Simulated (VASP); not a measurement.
Set up this calculation in VASP 6.6.1, as the native input.

- Task: single point
- Functional: PBE
- Potentials or basis: VASP PAW PBE potentials, release 64 (Cs_sv)
- Cutoff: 520 eV
- k mesh: 7 × 7 × 5
- Occupations: fermi-dirac, width 0.08 eV
- Spin: no spin polarisation
- Dipole correction: no
- Further INCAR settings: ALGO = Normal; EDIFF = 1e-07; NBANDS = 16

The structure of Cs lies in POSCAR:

```
Cs
1.0
   -3.0771560441      3.0771560441      3.0771560441
    3.0771560441     -3.0771560441      3.0771560441
    6.1543120882      6.1543120882      0.0000000000
Cs
2
Direct
    0.0000000000      0.0000000000      0.0000000000
    0.5000000000      0.5000000000      0.5000000000
```

These files were run (other wordings do the same):

INCAR

```
SYSTEM = Cs
PREC = Accurate
ENCUT = 520
EDIFF = 1E-7
ISMEAR = -1
SIGMA = 0.08
LREAL = .FALSE.
LASPH = .TRUE.
NELM = 60
ALGO = Normal
ISIF = 2
LWAVE = .FALSE.
LCHARG = .FALSE.
GGA = PE
NBANDS = 16
```

KPOINTS

```
Automatic mesh
0
G
  7 7 5
  0 0 0
```

Potentials or basis: VASP PAW PBE potentials, release 64 (Cs_sv).

The run is started by

```console
$ cat potpaw_PBE.64/Cs_sv/POTCAR > POTCAR
$ mpirun -np 1 vasp_std > vasp.out
```

It gave:

- Pressure: 0.0 GPa
- Band gap on the k mesh: zero (bands 9 and 10 overlap by 1.33 eV)

Caveat: spin-orbit coupling is left out, which moves the levels of the heavy elements.

It took 3.1 min on 1 thread of Intel(R) Xeon(R) 6975P-C (Granite Rapids), with other jobs on the host, peak memory 0.39 GiB.
